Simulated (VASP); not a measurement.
## Ti14N16O (a cell with a defect): single point with PBE

Ti14N16O (a cell with a defect):

```
CELL_PARAMETERS angstrom
-4.24659 4.24659 4.24659
4.24659 -4.24659 4.24659
4.24659 4.24659 -4.24659
ATOMIC_POSITIONS crystal
O 0.13927 0.24548 0.10730
Ti 0.01558 0.24564 0.80848
Ti 0.01475 0.49511 0.48089
Ti 0.00812 0.74572 0.23831
Ti 0.23969 0.97202 0.73389
Ti 0.25662 0.24557 0.51972
Ti 0.25236 0.74547 0.99410
Ti 0.51056 0.98830 0.47874
Ti 0.43797 0.24565 0.23144
Ti 0.51330 0.51928 0.00747
Ti 0.50843 0.74549 0.73858
Ti 0.76510 0.99643 0.23172
Ti 0.72727 0.24564 0.98960
Ti 0.76787 0.50240 0.73550
Ti 0.75265 0.74593 0.49433
N 0.99766 0.99845 0.49899
N 0.99493 0.24568 0.25200
N 0.98728 0.49642 0.99035
N 0.00014 0.73552 0.73643
N 0.25624 0.99483 0.25939
N 0.28977 0.24566 0.95710
N 0.24486 0.49286 0.74612
N 0.24879 0.74630 0.49858
N 0.50060 0.99841 0.00181
N 0.50004 0.24567 0.74664
N 0.50710 0.49644 0.51023
N 0.51017 0.75570 0.24657
N 0.73653 0.99484 0.73963
N 0.74698 0.24561 0.49955
N 0.74791 0.49290 0.24905
N 0.74814 0.74518 0.99811
```

```yaml
Program: VASP 6.6.1
Task: single point
Functional: PBE
Potentials_or_basis: VASP PAW PBE potentials, release 64 (O, Ti_sv, N)
Cutoff: 520 eV
k_mesh: 1 × 1 × 1
Occupations: methfessel-paxton, width 0.1 eV
Spin: no spin polarisation
```

```json
{
 "Pressure": "1.8 GPa",
 "Largest force": "0.149 eV/Å"
}
```

Forces on the atoms (eV/Å):
```
O    0.107 -0.006 -0.104
Ti  -0.027 -0.003  0.024
Ti   0.017  0.004 -0.074
Ti  -0.012  0.005  0.021
Ti   0.012 -0.004  0.029
Ti  -0.004 -0.021  0.006
Ti  -0.012  0.001 -0.004
Ti   0.020 -0.002  0.058
Ti  -0.034  0.013  0.032
Ti  -0.027 -0.006 -0.015
Ti  -0.012 -0.002  0.024
Ti   0.080  0.004  0.001
Ti   0.000  0.021  0.002
Ti  -0.050 -0.007 -0.010
Ti  -0.007  0.003 -0.006
N    0.007 -0.002 -0.006
N   -0.053 -0.002  0.049
N    0.017  0.008 -0.008
N    0.020  0.000  0.015
N    0.009 -0.010 -0.024
N   -0.057  0.001  0.053
N    0.005 -0.001 -0.008
N   -0.004  0.000 -0.016
N    0.006  0.002 -0.006
N   -0.008  0.002  0.005
N    0.020 -0.008 -0.010
N   -0.016  0.001 -0.022
N    0.007  0.009 -0.019
N   -0.021  0.000  0.016
N    0.005  0.001 -0.007
N    0.012  0.000  0.001
```

Stress tensor (GPa, compression positive):
```
2.20 0.00 1.93
0.00 0.97 0.00
1.93 0.00 2.20
```

Levels at points of the mesh, in eV from the Fermi level:
| k point | band 123 | band 124 | band 125 | band 126 | band 127 | band 128 | band 129 | band 130 | band 131 | band 132 |
| --- | --- | --- | --- | --- | --- | --- | --- | --- | --- | --- |
| (0.00, 0.00, 0.00) | -1.99 | -1.80 | -1.60 | -1.26 | -0.38 | 0.07 | 0.15 | 0.47 | 0.47 | 0.58 |

It took 5.3 min on 1 thread of Intel Xeon 8259CL, on a shared host, peak memory 0.42 GiB.

Caveat: the k points lie up to 1.05 Å⁻¹ apart, too coarse for converged energies, forces and pressures.
